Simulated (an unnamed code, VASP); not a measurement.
# Two plane-wave programs on Ta2N

The input INCAR:

```
SYSTEM = Ta2N
  PREC = Accurate
  ENCUT = 600
  EDIFF = 1E-6
  ISMEAR = 0
  SIGMA = 0.025
  LREAL = .FALSE.
  LASPH = .TRUE.
  NELM = 200
  ALGO = Normal
  ISIF = 2
  LWAVE = .FALSE.
  LCHARG = .TRUE.
  LNONCOLLINEAR = .TRUE.
  MAGMOM = 0.354 0.354 0 -0.354 -0.354 0 0 0 0
  LORBIT = 11
  LMAXMIX = 4
  GGA = LIBXC
  LIBXC1 = GGA_X_B88
  LIBXC2 = GGA_C_PBE
  LVHAR = .TRUE.
  NBANDS = 40
  GGA_COMPAT = .FALSE.
  KPAR = 4
```

The input KPOINTS:

```
Automatic mesh
0
G
  8 8 4
  0 0 0
```

POSCAR

```
Ta2N
1.0
    3.1128615060      0.0000000000      0.0000000000
   -1.5564307530      2.6958171426      0.0000000000
    0.0000000000      0.0000000000      4.8698410000
Ta N
2 1
Direct
    0.3334960000      0.6529130000      0.2588960000
    0.6543740000      0.3198920000      0.7421560000
    0.0139840000      0.0074170000      0.0059710000
```

input.yaml

```yaml
crystal:
  lattice:
    - [3.112861506, 0.0, 0.0]
    - [-1.556430753, 2.6958171426, 0.0]
    - [0.0, 0.0, 4.869841]
  atoms:
    - { symbol: Ta, position: [0.333496, 0.652913, 0.258896], spin: 0.501, spin_axis: [0.354, 0.354, 0.0] }
    - { symbol: Ta, position: [0.654374, 0.319892, 0.742156], spin: 0.501, spin_axis: [-0.354, -0.354, 0.0] }
    - { symbol: "N", position: [0.013984, 0.007417, 0.005971] }
hamiltonian:
  xc: { exchange: b88, correlation: pbe }
  pseudopotentials: { kind: paw }
magnetization:
  noncollinear: true
  spin_orbit: false
kpoints:
  mp_grid: { grid: [8, 8, 4] }
  band_path:
    path:
      - [[0.0, 0.0, 0.0], [0.5, 0.0, 0.0], [0.3333333333, 0.3333333333, 0.0], [0.0, 0.0, 0.0], [0.0, 0.0, 0.5], [0.5, 0.0, 0.5], [0.3333333333, 0.3333333333, 0.5], [0.0, 0.0, 0.5]]
      - [[0.5, 0.0, 0.5], [0.5, 0.0, 0.0]]
      - [[0.3333333333, 0.3333333333, 0.0], [0.3333333333, 0.3333333333, 0.5]]
    npoints: 14
scf:
  occupations: { method: gaussian, width: 0.025 }
  n_extra_bands: 7
output:
  forces: true
  stress: true
  eigenvalues: true
  fatbands: false
  write_density: true
  write_potential: true
  elf: true
  volumetric_format: npy
```

Change from the starting cell: atoms moved at random, drawn with an rms of 0.05 Å.

Alike in both runs: functional b88 exchange, pbe correlation; k mesh 8 × 8 × 4; occupations gaussian, width 0.025 eV; non-collinear spin.

|  | VASP | unnamed code |
| --- | --- | --- |
| version | VASP 6.6.1 | unnamed code |
| potentials or method | VASP PAW PBE potentials, release 64 (Ta_pv, N) | unnamed-code PAW |
| plane-wave cutoff (eV) | 600 | 420 |
| valence electrons in the cell | 27 | 31 |
| task | single point | band structure |

VASP gave:

* gap on the k mesh at the Fermi level (eV): none
* pressure (GPa): -1.5
* traceless stress, the component that is largest in VASP (GPa): 1.74
* rms of the force components (eV/Å): 0.392
* net moment per atom (μB): 0.00

Problem. Estimate the unnamed code's values.

Solution. gap on the k mesh at the Fermi level (eV): none; pressure (GPa): -1.8; traceless stress, the component that is largest in VASP (GPa): 1.76; rms of the force components (eV/Å): 0.399; net moment per atom (μB): 0.00.

VASP's potentials were made for PBE, not for b88 exchange, pbe correlation. Atom by atom the forces differ by 0.024 eV/Å (rms over components). A gap of «none» marks a metal or a gap that the smearing closes. VASP's potentials hold 27 valence electrons a cell and the unnamed code's 31, so a difference there can come from the potentials and not from the codes.

Spin-orbit coupling is off throughout.

Cost of the runs:

|  | VASP | unnamed code |
| --- | --- | --- |
| wall time | not given | 72 s |
| run on | 4 cores (one MPI rank each) | 2 threads |
| processor | Intel Xeon Platinum 8124M (Skylake/Cascade Lake) | Arm Neoverse V1 |
| launch command | `mpirun -np 4 vasp_ncl > vasp.out` | `dft run input.yaml --threads 2 --pin off --max-ram 5120MiB --backend cpu --events-out ev --progress --plain --runs-dir out` |

Each time is that of a single run on a shared host, so it is rough. A time includes anything else that the run computed. The unnamed code was a development build.
